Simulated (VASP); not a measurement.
# C2SO2 in VASP: a series of runs

The runs below take C2SO2 through single point, relaxation of the atoms, with LDA.

All numbers are computed with VASP 6.6.1; they aren't measurements. Logs are shortened: lines on timing, memory, paths and dates and some standing lists are left out, and cuts for length are marked.

## 1. The cell of the first run

The cell holds an amorphous packing of atoms, 15 atoms: a = 7.507 Å, b = 7.507 Å, c = 7.507 Å, α = 90.00°, β = 90.00°, γ = 90.00°.

## 2. Single point, LDA

File INCAR:

```
SYSTEM = C2SO2
ALGO = Normal
EDIFF = 1E-7
ENCUT = 520
GGA = CA
ISIF = 2
ISMEAR = -1
LASPH = .True.
LCHARG = .False.
LREAL = Auto
LWAVE = .False.
NBANDS = 52
NELM = 80
PREC = Accurate
SIGMA = 0.02
```

File KPOINTS:

```
k-points
0
Gamma
  1 1 1
  0 0 0
```

File POSCAR:

```
C2SO2
1.0
    7.5066610000      0.0000000000      0.0000000000
    0.0000000000      7.5066610000      0.0000000000
    0.0000000000      0.0000000000      7.5066610000
O C S
6 6 3
Direct
    0.7226857361      0.5794648085     -0.0230529345
   -0.0224177040      1.0529208789      0.4958866883
    0.3329821826      0.3308509766      0.5760858312
    0.9625003112      0.4564086660      0.6209969791
    0.7496778360      0.0803258074      0.8499478835
    0.3442491385      0.0057543999      0.3129816358
    0.6545668235      0.5546667703      0.1133134132
    0.0623766503      0.9858110618      0.6061862529
    0.3239090296      0.3378935076      0.7301343756
    0.9169570079      0.5914160370      0.5730116458
    0.6882791423      0.1938144108      0.7728193817
    0.4136587945     -0.0315644652      0.1850448588
    0.5631200463      0.5187969190      0.2962123345
    0.1750783559      0.8961825463      0.7556812768
    0.3107406493      0.3466388752      0.9369338773
```

Potentials or basis: VASP PAW LDA potentials, release 64 (O, C, S).

On the command line:

```console
cat potpaw_LDA.64/O/POTCAR potpaw_LDA.64/C/POTCAR potpaw_LDA.64/S/POTCAR > POTCAR
mpirun -np 1 vasp_gam > vasp.out
```

OUTCAR:

```text
SYSTEM = C2SO2
   EDIFF = 1E-7
   ENCUT = 520
   GGA = CA
   ISIF = 2
   ISMEAR = -1
   LASPH = .True.
   LREAL = Auto
   NELM = 80
   PREC = Accurate

 ion  position               nearest neighbor table
   1  0.723  0.579  0.977-   7 1.16
   2  0.978  0.053  0.496-   8 1.16
   3  0.333  0.331  0.576-   9 1.16
   4  0.963  0.456  0.621-  10 1.13
   5  0.750  0.080  0.850-  11 1.13
   6  0.344  0.006  0.313-  12 1.13
   7  0.655  0.555  0.113-   1 1.16  13 1.56
   8  0.062  0.986  0.606-   2 1.16  14 1.56
   9  0.324  0.338  0.730-   3 1.16  15 1.56
  10  0.917  0.591  0.573-   4 1.13
  11  0.688  0.194  0.773-   5 1.13
  12  0.414  0.968  0.185-   6 1.13
  13  0.563  0.519  0.296-   7 1.56
  14  0.175  0.896  0.756-   8 1.56
  15  0.311  0.347  0.937-   9 1.56

  LATTYP: Found a simple cubic cell.
 ALAT       =     7.5066610000

  Lattice vectors:

 A1 = (   7.5066610000,   0.0000000000,   0.0000000000)
 A2 = (   0.0000000000,   7.5066610000,   0.0000000000)
 A3 = (   0.0000000000,   0.0000000000,   7.5066610000)

Analysis of symmetry for initial positions (statically):
=====================================================================
 Subroutine PRICEL returns:
 Original cell was already a primitive cell.

 Routine SETGRP: Setting up the symmetry group for a
 simple cubic supercell.

 Subroutine GETGRP returns: Found  1 space group operations
 (whereof  1 operations were pure point group operations)
 out of a pool of 48 trial point group operations.

The static configuration has the point symmetry C_1 .

Analysis of symmetry for dynamics (positions and initial velocities):
=====================================================================
 Subroutine PRICEL returns:
 Original cell was already a primitive cell.

 Routine SETGRP: Setting up the symmetry group for a
 simple cubic supercell.

 Subroutine GETGRP returns: Found  1 space group operations
 (whereof  1 operations were pure point group operations)
 out of a pool of 48 trial point group operations.
[... 109 lines left out ...]
   ISIF   =      2    stress and relaxation
   ISYM   =      2    0-nonsym 1-usesym 2-fastsym
   POTIM  = 0.5000    time-step for ionic-motion
   TEBEG  =    0.0;   TEEND  =   0.0 temperature during run
   PSTRESS=    0.0 pullay stress
   NELECT =      78.0000    total number of electrons
   NUPDOWN=      -1.0000    fix difference up-down
   EMIN   =  10.00;   EMAX   =-10.00  energy-range for DOS
   EFERMI =   0.00;   METHOD = LEGACY
   ISMEAR =    -1;   SIGMA  =   0.02  broadening in eV -4-tet -1-fermi 0-gaus
   EFERMI_NEDOS =   21; number of points for ismear=-14 and -15
   IALGO  =     38    algorithm
   IMIX   =      4    mixing-type and parameters
     AMIX     =   0.40;   BMIX     =  1.00
     AMIX_MAG =   1.60;   BMIX_MAG =  1.00
  volume/ion in A,a.u.               =      28.20       190.30
  Fermi-wavevector in a.u.,A,eV,Ry     =   0.931808  1.760861 11.813467  0.868265
  Thomas-Fermi vector in A             =   2.058340
   LORBIT       =      0    0 simple, 1 ext, 2 COOP (PROOUT), +10 PAW based schemes
   GGA     = CA    functional components
   LHFCALC =     F    Hartree Fock is set to
   AEXX    =    0.0000 exact exchange contribution
   IVDW    =     0    specifies the selected vdW correction
   LEPSILON=     F    determine dielectric tensor
   LRPA    =     F    only Hartree local field effects (RPA)
 non-spin polarized calculation
  energy-cutoff  :      520.00
  volume of cell :      423.00
 maximum number of plane-waves:      5682
 NGX is ok and might be reduce to    54
   NGX = 27   NGY = 27   NGZ = 27

 number of electron      77.9999990 magnetization

 Free energy of the ion-electron system (eV)
  ---------------------------------------------------
  ext. energy  EPLUGINS =         0.00000000
  ---------------------------------------------------
  free energy    TOTEN  =      -111.15846347 eV

  energy without entropy =     -111.15846347  energy(sigma->0) =     -111.15846347

 E-fermi :  -3.2594     XC(G=0):  -6.3360

 val. band max:       -3.7533210692   @ k =   0.0000   0.0000   0.0000
 cond. band min:       0.9601580796   @ k =   0.0000   0.0000   0.0000
 fundamental gap:      4.7134791488
 Fermi energy:        -3.2594400603

 k-point     1 :       0.0000    0.0000    0.0000
  band No.  band energies     occupation
      1     -25.8905      2.00000
      2     -25.7454      2.00000
      3     -25.7235      2.00000
      4     -25.1500      2.00000
      5     -25.0891      2.00000
      6     -24.9756      2.00000
[... 43 lines left out ...]
     50       1.7231      0.00000
     51       1.8792      0.00000
 [bands above 51 left out]

------------------------ aborting loop because EDIFF is reached ----------------------------------------

  FORCE on cell =-STRESS in cart. coord.  units (eV):
  Direction    XX          YY          ZZ          XY          YZ          ZX
  --------------------------------------------------------------------------------------
  -------------------------------------------------------------------------------------
  Total        0.0300891      0.1897613      0.7865226     -0.8458285     -0.4554293     -0.1648446
  in kB        0.1139672      0.7187500      2.9790748     -3.2037048     -1.7250083     -0.6243740
  external PRESSURE =       1.2705973 kB  Pullay stress =       0.0000000 kB

 VOLUME and BASIS-vectors are now :
 -----------------------------------------------------------------------------
  energy-cutoff  :      520.00
  volume of cell :      423.00
      direct lattice vectors                 reciprocal lattice vectors
     7.506661000  0.000000000  0.000000000     0.133215021  0.000000000  0.000000000
     0.000000000  7.506661000  0.000000000     0.000000000  0.133215021  0.000000000
     0.000000000  0.000000000  7.506661000     0.000000000  0.000000000  0.133215021

 POSITION                                       TOTAL-FORCE (eV/Angst)
 -----------------------------------------------------------------------------------
      5.42496      4.34985      7.33361         0.370474      0.136803     -0.753046
      7.33838      0.39726      3.72245        -0.412163      0.314100     -0.503281
      2.49958      2.48359      4.32448         0.043918     -0.031901     -0.831002
      7.22516      3.42611      4.66161         0.313978     -0.958659      0.329556
      5.62758      0.60298      6.38027         0.408598     -0.698522      0.496011
      2.58416      0.04320      2.34945        -0.426082      0.236929      0.828219
      4.91361      4.16370      0.85061        -0.529828     -0.184336      1.045072
      0.46824      7.40015      4.55043         0.620192     -0.493812      0.785941
      2.43148      2.53645      5.48087        -0.056814      0.031677      1.157755
      6.88329      4.43956      4.30140        -0.303299      0.962288     -0.326855
      5.16668      1.45490      5.80129        -0.394719      0.694610     -0.475439
      3.10520      7.26972      1.38907         0.418141     -0.229474     -0.832526
      4.22715      3.89443      2.22357         0.148202      0.053019     -0.296072
      1.31425      6.72734      5.67264        -0.219583      0.176086     -0.308800
      2.33262      2.60210      7.03324         0.018985     -0.008808     -0.315531
 -----------------------------------------------------------------------------------
    total drift:                                0.000459      0.011183      0.017054

  FREE ENERGIE OF THE ION-ELECTRON SYSTEM (eV)
  ---------------------------------------------------
  free  energy   TOTEN  =      -111.1584634670 eV

  energy  without entropy=     -111.1584634670  energy(sigma->0) =     -111.15846347
```

stdout:

```text
POSCAR found type information on POSCAR O C S
 POSCAR found :  3 types and      15 ions
 scaLAPACK will be used
 LDA part: xc-table for (Slater(with rela. corr.)+CA(PZ))
 , standard interpolation
 POSCAR, INCAR and KPOINTS ok, starting setup
 FFT: planning ... GRIDC
 FFT: planning ... GRID_SOFT
 FFT: planning ... GRID
 WAVECAR not read
 entering main loop
```

Wall time 24 s (1 thread of Intel Xeon Platinum 8488C (Sapphire Rapids), shared host); peak memory 0.31 GiB.

Results:

* Free energy: -111.1585 eV
* Pressure: 0.1 GPa
* Largest force: 1.186 eV/Å
* Band gap on the k mesh: 4.71 eV

Forces in eV/Å, atoms in the order of the input:
```
O    0.370  0.137 -0.753
O   -0.412  0.314 -0.503
O    0.044 -0.032 -0.831
O    0.314 -0.959  0.330
O    0.409 -0.699  0.496
O   -0.426  0.237  0.828
C   -0.530 -0.184  1.045
C    0.620 -0.494  0.786
C   -0.057  0.032  1.158
C   -0.303  0.962 -0.327
C   -0.395  0.695 -0.475
C    0.418 -0.229 -0.833
S    0.148  0.053 -0.296
S   -0.220  0.176 -0.309
S    0.019 -0.009 -0.316
```

Levels at points of the mesh, in eV from the valence-band top:
| k point | band 37 | band 38 | band 39 | band 40 | band 41 | band 42 |
| --- | --- | --- | --- | --- | --- | --- |
| (0.00, 0.00, 0.00) | -0.27 | -0.15 | 0.00 | 4.71 | 4.74 | 4.84 |

Caveat: the k points lie up to 0.84 Å⁻¹ apart.

## 3. Relaxation of the atoms, LDA

File INCAR:

```
PREC = Accurate
ENCUT = 520
EDIFF = 1E-6
ISMEAR = -1
SIGMA = 0.02
LREAL = Auto
LASPH = True
NELM = 80
ALGO = Normal
ISIF = 2
LWAVE = False
LCHARG = False
GGA = CA
IBRION = 2
NSW = 35
EDIFFG = -0.3
```

File KPOINTS:

```
Automatic mesh
0
Gamma
  1 1 1
```

File POSCAR:

```
C2SO2
1.0
    7.5066610000      0.0000000000      0.0000000000
    0.0000000000      7.5066610000      0.0000000000
    0.0000000000      0.0000000000      7.5066610000
O C S
6 6 3
Direct
    0.6782429000      0.5549052000     -0.0506241000
    0.0543398000      0.9914631000      0.5325528000
    0.3264231000      0.3218321000      0.5620497000
    0.9376018000      0.4244503000      0.6528206000
    0.6729506000      0.0788113000      0.7547395000
    0.4162294000      0.0663942000      0.2722778000
    0.6425966000      0.5690155000      0.1016514000
    0.0911093000      0.9542092000      0.6805992000
    0.2955898000      0.3517265000      0.7130902000
    0.8903384000      0.5449447000      0.5707807000
    0.6968650000      0.2103975000      0.6799301000
    0.5062346000     -0.0526841000      0.2375975000
    0.5952608000      0.5877530000      0.3038625000
    0.1399365000      0.9047386000      0.8771944000
    0.2546454000      0.3914241000      0.9136612000
```

Potentials or basis: VASP PAW LDA potentials, release 64 (O, C, S).

On the command line:

```console
cat potpaw_LDA.64/O/POTCAR potpaw_LDA.64/C/POTCAR potpaw_LDA.64/S/POTCAR > POTCAR
mpirun -np 1 vasp_gam > vasp.out
```

Wall time 2.8 min (1 thread of Intel Xeon Platinum 8488C (Sapphire Rapids), shared host); peak memory 0.31 GiB.

Results (log left out):

```
Free energy                  : -110.8990 eV
Energy gained by relaxing    : 30.2 meV/atom
Ionic steps                  : 17
Pressure after relaxing      : -0.2 GPa
Largest force after relaxing : 0.282 eV/Å
Band gap on the k mesh       : 4.39 eV
```

Forces in eV/Å, atoms in the order of the input:
```
O   -0.062 -0.001  0.191
O   -0.036  0.007 -0.165
O   -0.013  0.116 -0.092
O   -0.075 -0.092 -0.087
O    0.019 -0.100  0.040
O   -0.044 -0.041  0.016
C    0.105  0.039 -0.051
C   -0.057  0.075  0.228
C   -0.073 -0.118  0.151
C    0.023  0.192  0.084
C    0.078  0.044  0.004
C    0.015  0.110 -0.083
S   -0.065 -0.162 -0.221
S   -0.028 -0.107 -0.107
S    0.212  0.039  0.093
```

Stress tensor (GPa, compression positive):
```
 0.15 -0.07  0.22
-0.07 -0.20 -0.11
 0.22 -0.11 -0.48
```

The path:
```csv
step,energy change (eV),largest force (eV/Å),pressure (GPa)
1,0.0000,2.1308,-1.40
2,5.8493,32.4569,14.33
3,-0.0740,1.0211,0.07
4,-0.0745,0.9385,-0.05
5,-0.0608,2.0997,1.52
6,-0.1316,0.7370,0.66
7,-0.2141,1.0532,0.54
8,-0.2851,3.6336,0.00
9,-0.2945,3.5432,-0.03
10,-0.3207,3.2693,-0.11
11,-0.3643,2.7225,-0.28
12,-0.4112,1.7618,-0.68
13,-0.4139,2.0766,-0.82
14,-0.4341,1.4536,-0.63
15,-0.4519,0.3757,-0.18
16,-0.4519,0.3382,-0.19
17,-0.4533,0.2820,-0.18
```

Final structure:
```xyz
15
Lattice="7.5067 0.0000 0.0000 0.0000 7.5067 0.0000 0.0000 0.0000 7.5067" Properties=species:S:1:pos:R:3 pbc="T T T"
O     5.1021    4.2029    7.1308
O     0.3914    7.4614    4.0122
O     2.4440    2.4183    4.2514
O     7.1664    3.2849    4.8414
O     5.0960    0.5295    5.7253
O     3.0480    0.5195    2.0985
C     4.8161    4.1933    0.7606
C     0.6723    7.1463    5.0998
C     2.2663    2.6615    5.3804
C     6.7689    4.2191    4.3320
C     4.9537    1.4470    5.0715
C     3.8306    7.3286    1.6621
S     4.4648    4.1872    2.2704
S     1.0224    6.7709    6.5606
S     1.9926    2.9276    6.8780
```

Levels at points of the mesh, in eV from the valence-band top:
```tsv
k point	band 36	band 37	band 38	band 39	band 40	band 41	band 42	band 43
(0.00, 0.00, 0.00)	-0.43	-0.33	-0.28	0.00	4.39	4.54	4.66	4.68
```

Caveat: the k points lie up to 0.84 Å⁻¹ apart; the relaxation stopped at a loose force limit of 0.3 eV/Å, so its end isn't a converged minimum.

## 4. Single point, LDA

This run uses another cell than the first one, of 12.22 Å³/atom, 0.433 times its volume.

File INCAR:

```
  PREC = Accurate
  ENCUT = 520
  EDIFF = 1E-6
  ISMEAR = -1
  SIGMA = 0.02
  LREAL = F
  LASPH = T
  NELM = 120
  ALGO = Normal
  ISIF = 2
  LWAVE = F
  LCHARG = F
  NBANDS = 52
  GGA_COMPAT = F
```

KPOINTS is that of step 3.

File POSCAR:

```
C2SO2
1.0
    5.6807090000      0.0000000000      0.0000000000
    0.0000000000      5.6807090000      0.0000000000
    0.0000000000      0.0000000000      5.6807090000
O C S
6 6 3
Direct
    0.7496599456      0.6547246127      0.1428342835
   -0.1123979419      0.8850127687      0.5766357685
    0.0847253397      0.2309394831      0.6090612985
    0.7201213792      0.5565326441      0.7565252858
    0.6735074794      0.1275016904      0.8675325562
    0.1375708560      0.0010033959      0.2511658316
    0.7047711826      0.4753455951      0.2356043937
    0.0758884146      0.8282768929      0.6171588793
    0.1276601213      0.3123553768      0.7992136193
    0.7907815732      0.5379082083      0.5745233562
    0.5211673402      0.0932982133      0.7460160343
   -0.0601861493      0.0565422379      0.2180185607
    0.5353557100      0.2656534598      0.3600606896
    0.3306101404      0.7531454260      0.6690714134
    0.1753478307      0.4627063277      1.0416481464
```

On the command line:

```console
cat potpaw_LDA.64/O/POTCAR potpaw_LDA.64/C/POTCAR potpaw_LDA.64/S/POTCAR > POTCAR
mpirun -np 1 vasp_gam > vasp.out
```

It took 19 s on 1 thread of Intel Xeon 8259CL, shared host; peak memory 0.2 GiB.

The run converged. Its results:

```
Free energy            : -105.7071 eV
Pressure               : 13.1 GPa
Largest force          : 5.195 eV/Å
Band gap on the k mesh : 2.05 eV
```

Forces in eV/Å, atoms in the order of the input:
```
O   -0.487 -0.167  0.024
O   -2.805  1.990 -0.508
O    0.646  1.769  2.632
O   -1.897 -0.780  4.773
O    1.916 -0.195  1.894
O   -3.228  0.629 -1.908
C   -2.369 -0.411  1.588
C    3.048 -1.477  1.052
C    0.452  1.467  1.258
C    1.628 -1.065 -4.108
C   -1.738  1.271 -0.844
C    4.595 -1.780 -0.298
S    1.014  1.717 -1.849
S   -0.342 -0.418 -0.939
S   -0.432 -2.550 -2.768
```

Stress tensor (GPa, compression positive):
```
11.20 -0.33  0.06
-0.33 15.67 -4.46
 0.06 -4.46 12.38
```

Levels at points of the mesh, in eV from the valence-band top:
```tsv
k point	band 37	band 38	band 39	band 40	band 41	band 42
(0.00, 0.00, 0.00)	-1.09	-0.50	0.00	2.05	2.27	2.73
```

Caveat: the k points lie up to 1.11 Å⁻¹ apart.

## 5. The runs side by side

```tsv
task	cell	gap on the mesh (eV)	pressure (GPa)	largest force (eV/Å)
single point	a = 7.507 Å, 15 atoms	4.71	0.1	1.19
relaxation of the atoms	atoms relaxed from a = 7.507 Å, 15 atoms	4.39	-0.2	0.28
single point	a = 5.681 Å, 15 atoms	2.05	13.1	5.19
```

Alike in all rows: level LDA; potentials or basis VASP PAW LDA potentials, release 64 (O, C, S); no spin polarisation; k mesh 1 × 1 × 1; cutoff (eV) 520; smearing fermi-dirac 0.02 eV.

Caveats: all runs use coarse meshes; the relaxation stopped at a loose force limit of 0.3 eV/Å, so its end isn't a converged minimum (some runs).

Absolute energies hang on the potentials; compare differences alone.
